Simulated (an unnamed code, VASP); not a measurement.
Ta: VASP beside the unnamed code

```
CELL_PARAMETERS angstrom
-1.37427 1.37427 2.36698
1.37427 -1.37427 2.36698
1.37427 1.37427 -2.36698
ATOMIC_POSITIONS crystal
Ta 0.00000 0.00000 0.00000
```

Alike in both runs: task relaxation of cell and atoms; functional PBEsol; k mesh 28 × 28 × 28; occupations gaussian, width 0.1 eV; no spin polarisation.

```csv
,VASP,unnamed code
version,VASP 6.6.1,unnamed code
potentials or method,"VASP PAW PBE potentials, release 64 (Ta_pv)","scalar-relativistic, plane waves, PAW"
plane-wave cutoff (eV),600,420
valence electrons in the cell,11,13
```

VASP gave:

| Quantity | Value |
| --- | --- |
| gap on the k mesh at the Fermi level, each at its own relaxed structure (eV) | none |
| relaxed volume (Å³/atom) | 17.99 |
| relaxed length of the cell vector where the two differ most in proportion (Å) | 3.067 |

Estimate the unnamed code's values.

gap on the k mesh at the Fermi level, each at its own relaxed structure (eV): none; relaxed volume (Å³/atom): 17.98; relaxed length of the cell vector where the two differ most in proportion (Å): 3.066.

VASP's potentials were made for PBE, not for PBEsol. A gap of «none» marks a metal or a gap that the smearing closes. VASP's potentials hold 11 valence electrons a cell and the unnamed code's 13, so a difference there can come from the potentials and not from the codes.

Spin-orbit coupling is off throughout.
